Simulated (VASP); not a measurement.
# Si (Pnnm) in VASP: notebook, part 2 of 2

VASP 6.6.1. The steps go on from the part before.

### Step 3. Single point, PBE

This run uses another cell than the first one, of 18.27 Å³/atom.

INCAR reads:

```
SYSTEM = Si
PREC     = Accurate       ! precision mode
ENCUT    = 520            ! plane-wave cutoff, eV
EDIFF    = 1E-6           ! SCF threshold, eV
ISMEAR   = 0              ! smearing method
SIGMA    = 0.1            ! smearing width, eV
LREAL    = .FALSE.        ! projectors in reciprocal space
LASPH    = .TRUE.         ! aspherical terms in the spheres
NELM     = 80             ! most SCF steps
ALGO     = Normal         ! electronic algorithm
ISIF     = 2              ! what is computed and relaxed
LWAVE    = .FALSE.        ! write WAVECAR
LCHARG   = .FALSE.        ! write CHGCAR
GGA      = PE             ! functional
NBANDS   = 36             ! bands
```

KPOINTS reads:

```
regular mesh
0
G
  6 4 2
  0 0 0
```

POSCAR reads:

```
Si
1.0
    3.6020586100      0.0000000000      0.0000000000
    0.0000000000      5.9867165500      0.0000000000
    0.0000000000      0.0000000000     10.1666553900
Si
12
Direct
    0.8842754200      0.3179978700      0.2012293300
    0.3842754200      0.1820021300      0.2987706700
    0.6157245800      0.8179978700      0.2987706700
    0.1157245800      0.6820021300      0.2012293300
    0.1157245800      0.6820021300      0.7987706700
    0.6157245800      0.8179978700      0.7012293300
    0.3842754200      0.1820021300      0.7012293300
    0.8842754200      0.3179978700      0.7987706700
    0.7474270600      0.8809678000      0.5000000000
    0.2474270600      0.6190322000      0.0000000000
    0.7525729400      0.3809678000      0.0000000000
    0.2525729400      0.1190322000      0.5000000000
```

Potentials or basis: VASP PAW PBE potentials, release 64 (Si).

Run with:

```sh
$ cat potpaw_PBE.64/Si/POTCAR > POTCAR
$ mpirun -np 1 vasp_std > vasp.out
```

Wall time 1.7 min (1 thread of AMD EPYC 9R45 (Zen 5), shared host); peak memory 0.32 GiB.

The run converged. Its results:

```yaml
Free_energy: -57.1729 eV
Pressure: 24.9 GPa
Largest_force: 1.662 eV/Å
Band_gap_on_the_k_mesh: 0.05 eV (least direct gap 0.29 eV)
```

Forces in eV/Å, atoms in the order of the input:
```
Si   0.510 -0.138  1.576
Si   0.510  0.138 -1.576
Si  -0.510 -0.138 -1.576
Si  -0.510  0.138  1.576
Si  -0.510  0.138 -1.576
Si  -0.510 -0.138  1.576
Si   0.510  0.138  1.576
Si   0.510 -0.138 -1.576
Si   1.229 -0.208  0.000
Si   1.229  0.208  0.000
Si  -1.229 -0.208  0.000
Si  -1.229  0.208  0.000
```

Stress tensor (GPa, compression positive):
```
20.76  0.00  0.00
 0.00 15.21  0.00
 0.00  0.00 38.63
```

Levels at points of the mesh, in eV from the valence-band top:
| k point | band 21 | band 22 | band 23 | band 24 | band 25 | band 26 | band 27 | band 28 |
| --- | --- | --- | --- | --- | --- | --- | --- | --- |
| (0.00, 0.00, 0.00) | -1.61 | -0.83 | -0.36 | -0.09 | 0.87 | 0.98 | 1.29 | 1.89 |
| (0.50, 0.00, 0.00) | -2.51 | -2.51 | -2.06 | -2.06 | 0.14 | 0.14 | 0.46 | 0.46 |
| (0.00, 0.50, 0.00) | -1.79 | -1.79 | -1.09 | -1.09 | 0.24 | 0.24 | 0.96 | 0.96 |
| (0.50, 0.50, 0.00) | -1.60 | -1.60 | -1.31 | -1.31 | 0.63 | 0.63 | 0.85 | 0.85 |
| (0.00, 0.00, 0.50) | -1.71 | -1.71 | -0.62 | -0.62 | 0.57 | 0.57 | 1.84 | 1.84 |
| (0.50, 0.00, 0.50) | -2.92 | -2.92 | -2.84 | -2.84 | 1.19 | 1.19 | 1.66 | 1.66 |
| (0.00, 0.50, 0.50) | -1.51 | -1.51 | -0.37 | -0.37 | 0.06 | 0.06 | 0.98 | 0.98 |
| (0.50, 0.50, 0.50) | -2.21 | -2.21 | -1.22 | -1.22 | 0.05 | 0.05 | 0.76 | 0.76 |

Caveat: the stress differs along the axes, from 15 to 39 GPa; semilocal functionals underestimate gaps, and a narrow one can read as zero; forces of over 1 eV/Å act on the atoms, so gaps and moduli don't describe the material at rest.

### Step 4. Relaxation of cell and atoms, PBE

This run uses another cell than the first one, of 18.27 Å³/atom.

INCAR reads:

```
SYSTEM = Si
  PREC = Accurate
  ENCUT = 600
  EDIFF = 1E-6
  ISMEAR = 0
  SIGMA = 0.1
  LREAL = .FALSE.
  LASPH = .TRUE.
  NELM = 60
  ALGO = Normal
  ISIF = 3
  LWAVE = .FALSE.
  LCHARG = .FALSE.
  GGA = PE
  IBRION = 2
  NSW = 90
  EDIFFG = -0.04
```

KPOINTS is that of step 3.

POSCAR is that of step 3.

Potentials or basis: VASP PAW PBE potentials, release 64 (Si).

Run with:

```sh
$ cat potpaw_PBE.64/Si/POTCAR > POTCAR
$ mpirun -np 1 vasp_std > vasp.out
```

OUTCAR:

```text
SYSTEM = Si
   PREC = Accurate
   ENCUT = 600
   EDIFF = 1E-6
   ISMEAR = 0
   LREAL = .FALSE.
   LASPH = .TRUE.
   NELM = 60
   ISIF = 3
   GGA = PE
   IBRION = 2
   NSW = 90
   EDIFFG = -0.04

 ion  position               nearest neighbor table
   1  0.884  0.318  0.201-  11 2.13   2 2.21   2 2.21   4 2.33  10 3.02
   2  0.384  0.182  0.299-  12 2.13   1 2.21   1 2.21   3 2.33   9 3.02
   3  0.616  0.818  0.299-   9 2.13   4 2.21   4 2.21   2 2.33  12 3.02
   4  0.116  0.682  0.201-  10 2.13   3 2.21   3 2.21   1 2.33  11 3.02
   5  0.116  0.682  0.799-  10 2.13   6 2.21   6 2.21   8 2.33  11 3.02
   6  0.616  0.818  0.701-   9 2.13   5 2.21   5 2.21   7 2.33  12 3.02
   7  0.384  0.182  0.701-  12 2.13   8 2.21   8 2.21   6 2.33   9 3.02
   8  0.884  0.318  0.799-  11 2.13   7 2.21   7 2.21   5 2.33  10 3.02
   9  0.747  0.881  0.500-   3 2.13   6 2.13  12 2.28  12 2.31   7 3.02   2 3.02
  10  0.247  0.619  0.000-   4 2.13   5 2.13  11 2.28  11 2.31   8 3.02   1 3.02
  11  0.753  0.381  0.000-   1 2.13   8 2.13  10 2.28  10 2.31   5 3.02   4 3.02
  12  0.253  0.119  0.500-   2 2.13   7 2.13   9 2.28   9 2.31   6 3.02   3 3.02

  LATTYP: Found a simple orthorhombic cell.
 ALAT       =     3.6020586100
 B/A-ratio  =     1.6620264127
 C/A-ratio  =     2.8224569589

  Lattice vectors:

 A1 = (   3.6020586100,   0.0000000000,   0.0000000000)
 A2 = (   0.0000000000,   5.9867165500,   0.0000000000)
 A3 = (   0.0000000000,   0.0000000000,  10.1666553900)

Analysis of symmetry for initial positions (statically):
=====================================================================
 Subroutine PRICEL returns:
 Original cell was already a primitive cell.

 Routine SETGRP: Setting up the symmetry group for a
 simple orthorhombic supercell.

 Subroutine GETGRP returns: Found  8 space group operations
 (whereof  4 operations were pure point group operations)
 out of a pool of  8 trial point group operations.

The static configuration has the point symmetry C_2h.
 The point group associated with its full space group is D_2h.

Analysis of symmetry for dynamics (positions and initial velocities):
[... 172 lines left out ...]

 number of electron      47.9999996 magnetization

 Free energy of the ion-electron system (eV)
  ---------------------------------------------------
  ext. energy  EPLUGINS =         0.00000000
  ---------------------------------------------------
  free energy    TOTEN  =       -57.17371138 eV

  energy without entropy =      -57.16495719  energy(sigma->0) =      -57.16933428

------------------------ aborting loop because EDIFF is reached ----------------------------------------

  FORCE on cell =-STRESS in cart. coord.  units (eV):
  Direction    XX          YY          ZZ          XY          YZ          ZX
  --------------------------------------------------------------------------------------
  -------------------------------------------------------------------------------------
  Total       28.4188197     20.8194862     52.8725503     -0.0000000      0.0000000      0.0000000
  in kB      207.6820897    152.1468678    386.3876773     -0.0000000      0.0000000      0.0000000
  external PRESSURE =     248.7388783 kB  Pullay stress =       0.0000000 kB
[... 33 lines left out ...]
--------------------------------------- Ionic step        2  -------------------------------------------

 number of electron      47.9999995 magnetization

 E-fermi :   3.4685     XC(G=0):  -8.1818

 val. band max:        3.4675438303   @ k =   0.1667   0.0000   0.0000
 cond. band min:       3.5484102424   @ k =   0.1667   0.0000   0.0000
 fundamental gap:      0.0808664121
 Fermi energy:         3.4684941371

 k-point     1 :       0.0000    0.0000    0.0000
  band No.  band energies     occupation
      1      -7.6659      2.00000
      2      -7.2639      2.00000
      3      -6.2987      2.00000
      4      -5.1922      2.00000
      5      -5.0356      2.00000
      6      -5.0135      2.00000
[... 890 lines left out ...]
  FREE ENERGIE OF THE ION-ELECTRON SYSTEM (eV)
  ---------------------------------------------------
  free  energy   TOTEN  =       -60.7850836499 eV

  energy  without entropy=      -60.7779163090  energy(sigma->0) =      -60.78149998

[... ionic steps 4 to 14 ...]

--------------------------------------- Ionic step       15  -------------------------------------------

 number of electron      47.9999996 magnetization

------------------------ aborting loop because EDIFF is reached ----------------------------------------
[... 87 lines left out ...]
--------------------------------------- Ionic step       17  -------------------------------------------

 number of electron      47.9999995 magnetization

 Free energy of the ion-electron system (eV)
  ---------------------------------------------------
  ext. energy  EPLUGINS =         0.00000000
  ---------------------------------------------------
  free energy    TOTEN  =       -61.22732882 eV

  energy without entropy =      -61.22394592  energy(sigma->0) =      -61.22563737

 E-fermi :   4.7349     XC(G=0):  -8.5788

 val. band max:        4.7192826992   @ k =   0.5000   0.5000   0.5000
 cond. band min:       5.0973272005   @ k =   0.0000   0.0000   0.0000
 fundamental gap:      0.3780445012
 Fermi energy:         4.7349423957

 k-point     1 :       0.0000    0.0000    0.0000
  band No.  band energies     occupation
      1      -7.5785      2.00000
      2      -6.6757      2.00000
      3      -6.5291      2.00000
      4      -4.7941      2.00000
      5      -4.4526      2.00000
      6      -4.0665      2.00000
[... 844 lines left out ...]
  FREE ENERGIE OF THE ION-ELECTRON SYSTEM (eV)
  ---------------------------------------------------
  free  energy   TOTEN  =       -61.2273288231 eV

  energy  without entropy=      -61.2239459180  energy(sigma->0) =      -61.22563737

 reached required accuracy - stopping structural energy minimisation
```

CONTCAR:

```text
Si
   1.00000000000000
     3.7843750957054141   -0.0000000000000000    0.0000000000000000
     0.0000000000000000    6.7521035415994524    0.0000000000000000
     0.0000000000000000    0.0000000000000000   10.9052516168177860
  Si
    12
Direct
     0.9072043215515725    0.3279229523548418    0.2082446316233996
     0.4072043215515723    0.1720770476451583    0.2917553683766003
     0.5927956784484275    0.8279229523548419    0.2917553683766003
     0.0927956784484277    0.6720770476451581    0.2082446316233996
     0.0927956784484277    0.6720770476451581    0.7917553683766004
     0.5927956784484275    0.8279229523548419    0.7082446316233996
     0.4072043215515723    0.1720770476451583    0.7082446316233996
     0.9072043215515724    0.3279229523548418    0.7917553683766004
     0.7452194242585329    0.8919214423246437    0.5000000000000000
     0.2452194242585329    0.6080785576753563    0.0000000000000000
     0.7547805757414671    0.3919214423246435    0.0000000000000000
     0.2547805757414672    0.1080785576753564    0.5000000000000000

  0.00000000E+00  0.00000000E+00  0.00000000E+00
  0.00000000E+00  0.00000000E+00  0.00000000E+00
  0.00000000E+00  0.00000000E+00  0.00000000E+00
  0.00000000E+00  0.00000000E+00  0.00000000E+00
  0.00000000E+00  0.00000000E+00  0.00000000E+00
  0.00000000E+00  0.00000000E+00  0.00000000E+00
  0.00000000E+00  0.00000000E+00  0.00000000E+00
  0.00000000E+00  0.00000000E+00  0.00000000E+00
  0.00000000E+00  0.00000000E+00  0.00000000E+00
  0.00000000E+00  0.00000000E+00  0.00000000E+00
  0.00000000E+00  0.00000000E+00  0.00000000E+00
  0.00000000E+00  0.00000000E+00  0.00000000E+00
```

It took 19 min on 1 thread of AMD EPYC 9R45 (Zen 5), shared host; peak memory 0.38 GiB.

What came out:

```yaml
Free_energy: -61.2273 eV
Relaxed_volume: 23.22 Å³/atom
Relaxed_cell: a = 3.784 Å, b = 6.752 Å, c = 10.905 Å, α = 90.00°, β = 90.00°, γ = 90.00°
Space_group_after_relaxing_to_0.1_Å: Pnnm (No. 58)
Energy_gained_by_relaxing: 337.8 meV/atom
Ionic_steps: 17
Pressure_after_relaxing: 0.0 GPa
Largest_force_after_relaxing: 0.037 eV/Å
Band_gap_on_the_k_mesh: zero (bands 24 and 25 overlap by 0.38 eV)
```

Forces in eV/Å, atoms in the order of the input:
```
Si   0.029 -0.017 -0.015
Si   0.029  0.017  0.015
Si  -0.029 -0.017  0.015
Si  -0.029  0.017 -0.015
Si  -0.029  0.017  0.015
Si  -0.029 -0.017 -0.015
Si   0.029  0.017 -0.015
Si   0.029 -0.017  0.015
Si  -0.004 -0.015  0.000
Si  -0.004  0.015  0.000
Si   0.004 -0.015  0.000
Si   0.004  0.015  0.000
```

Step by step:
| step | energy change (eV) | largest force (eV/Å) | pressure (GPa) | volume (Å³) |
| --- | --- | --- | --- | --- |
| 1 | 0.0000 | 1.6616 | 24.87 | 219.24 |
| 2 | -1.3206 | 1.4020 | -8.26 | 321.01 |
| 3 | -3.6114 | 0.7600 | 0.57 | 265.92 |
| 4 | -3.6141 | 0.7347 | 0.88 | 264.85 |
| 5 | -3.6143 | 0.7112 | 1.17 | 263.88 |
| 6 | -3.8015 | 0.4421 | -0.17 | 270.68 |
| 7 | -3.8149 | 0.4169 | -0.57 | 273.11 |
| 8 | -3.9183 | 0.2611 | 0.18 | 273.59 |
| 9 | -3.9266 | 0.3498 | 0.48 | 273.74 |
| 10 | -3.9801 | 0.1751 | -0.09 | 276.68 |
| 11 | -3.9983 | 0.2325 | -0.65 | 279.80 |
| 12 | -4.0343 | 0.1342 | -0.38 | 279.29 |
| 13 | -4.0455 | 0.1321 | -0.13 | 278.82 |
| 14 | -4.0456 | 0.1324 | -0.11 | 278.77 |
| 15 | -4.0513 | 0.0688 | 0.09 | 278.18 |
| 16 | -4.0520 | 0.0613 | 0.18 | 277.89 |
| 17 | -4.0536 | 0.0365 | -0.02 | 278.66 |

Final structure:
```xyz
12
Lattice="3.7844 0.0000 0.0000 0.0000 6.7521 0.0000 0.0000 0.0000 10.9053" Properties=species:S:1:pos:R:3 pbc="T T T"
Si    3.4332    2.2142    2.2710
Si    1.5410    1.1619    3.1817
Si    2.2434    5.5902    3.1817
Si    0.3512    4.5379    2.2710
Si    0.3512    4.5379    8.6343
Si    2.2434    5.5902    7.7236
Si    1.5410    1.1619    7.7236
Si    3.4332    2.2142    8.6343
Si    2.8202    6.0223    5.4526
Si    0.9280    4.1058    0.0000
Si    2.8564    2.6463    0.0000
Si    0.9642    0.7298    5.4526
```

Levels at points of the mesh, in eV from the Fermi level:
| k point | band 20 | band 21 | band 22 | band 23 | band 24 | band 25 | band 26 | band 27 | band 28 | band 29 |
| --- | --- | --- | --- | --- | --- | --- | --- | --- | --- | --- |
| (0.00, 0.00, 0.00) | -1.44 | -0.90 | -0.63 | -0.57 | 0.36 | 0.53 | 1.02 | 1.36 | 1.48 | 1.70 |
| (0.50, 0.00, 0.00) | -2.61 | -1.84 | -1.84 | -1.64 | -1.64 | 0.47 | 0.47 | 0.60 | 0.60 | 1.59 |
| (0.00, 0.50, 0.00) | -1.65 | -1.38 | -1.38 | -0.96 | -0.96 | 0.70 | 0.70 | 1.47 | 1.47 | 1.54 |
| (0.50, 0.50, 0.00) | -3.08 | -1.57 | -1.57 | -1.52 | -1.52 | 0.64 | 0.64 | 0.92 | 0.92 | 1.34 |
| (0.00, 0.00, 0.50) | -1.47 | -1.17 | -1.17 | -0.60 | -0.60 | 0.91 | 0.91 | 1.71 | 1.71 | 1.72 |
| (0.50, 0.00, 0.50) | -2.31 | -2.30 | -2.30 | -1.97 | -1.97 | 1.01 | 1.01 | 1.63 | 1.63 | 2.11 |
| (0.00, 0.50, 0.50) | -1.83 | -1.17 | -1.17 | -0.11 | -0.11 | 0.80 | 0.80 | 1.17 | 1.17 | 1.83 |
| (0.50, 0.50, 0.50) | -2.08 | -1.90 | -1.90 | -1.41 | -1.41 | -0.02 | -0.02 | 0.71 | 0.71 | 1.00 |

Caveat: the volume moved by over 15 % at a fixed basis, so the end points are rough; semilocal functionals underestimate gaps, and a narrow one can read as zero.

### Step 5. The runs side by side

```tsv
task	cell	cutoff (eV)	gap on the mesh (eV)	pressure (GPa)	largest force (eV/Å)
single point	a = 3.784, b = 6.724, c = 10.917 Å, 12 atoms, atomic positions A	520	none	0.1	0.02
single point	a = 3.602, b = 5.987, c = 10.167 Å, 12 atoms, atomic positions B	520	0.05	24.9	1.66
relaxation of cell and atoms	relaxed from a = 3.602, b = 5.987, c = 10.167 Å, 12 atoms, atomic positions B	600	none	0.0	0.04
```

Alike in all rows: level PBE; potentials or basis VASP PAW PBE potentials, release 64 (Si); no spin polarisation; k mesh 6 × 4 × 2; smearing gaussian 0.1 eV.

Caveats: semilocal functionals underestimate gaps, and a narrow one can read as zero; the stress differs along the axes, from 15 to 39 GPa (at least some runs); forces of over 1 eV/Å act on the atoms, so gaps and moduli don't describe the material at rest (at least some runs); the volume moved by over 15 % at a fixed basis, so the end points are rough (at least some runs).

Absolute energies hang on the potentials; compare differences alone.

The gap in the log of VASP goes by the Fermi energy; the results here count the filled bands.